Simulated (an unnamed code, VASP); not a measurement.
**C in VASP and in the unnamed code**

```xyz
8
Lattice="2.5098 0.0000 0.0000 -1.2549 2.1736 0.0000 0.0000 0.0000 8.2802" Properties=species:S:1:pos:R:3 pbc="T T T"
C     0.0000    0.0000    0.0067
C     0.0000    1.4491    2.0638
C     0.0000    0.0000    4.1469
C     1.2549    0.7245    6.2040
C     0.0000    0.0000    1.5458
C     0.0000    1.4491    3.6288
C     0.0000    0.0000    5.6859
C     1.2549    0.7245    7.7690
```

Alike in both runs: task single point; functional PBE; k mesh 12 × 12 × 4; occupations fermi-dirac, width 0.02 eV; no spin polarisation.

```csv
,VASP,unnamed code
version,VASP 6.6.1,unnamed code
potentials or method,"VASP PAW PBE potentials, release 64 (C)","plane waves, PAW"
plane-wave cutoff (eV),520,420
valence electrons in the cell,32,32
```

|  | VASP | unnamed code | unnamed code less VASP |
| --- | --- | --- | --- |
| gap on the k mesh at the Fermi level (eV) | 4.56 | 4.57 | +0.007 |
| pressure (GPa) | 4.9 | 4.2 | -0.69 |
| traceless stress, the component that is largest in VASP (GPa) | -0.29 | -0.24 | +0.049 |
| rms of the force components (eV/Å) | 0.011 | 0.009 | -0.0019 |

Atom by atom the forces differ by 0.002 eV/Å (rms over components). The functional is the same, so the differences come from potentials, cutoffs and numerics.

Run times:

- unnamed code: 1.7 s of wall time on 4 threads of an Arm Neoverse V1, started by `dft run input.yaml --threads 4 --pin off --max-ram 7372MiB --backend cpu --events-out ev --progress --plain --runs-dir out`.

Each time is that of a single run on a host shared with other jobs, which can slow it. A run may also have computed things that aren't shown. The unnamed code was a development build. These times show the scale of the cost.
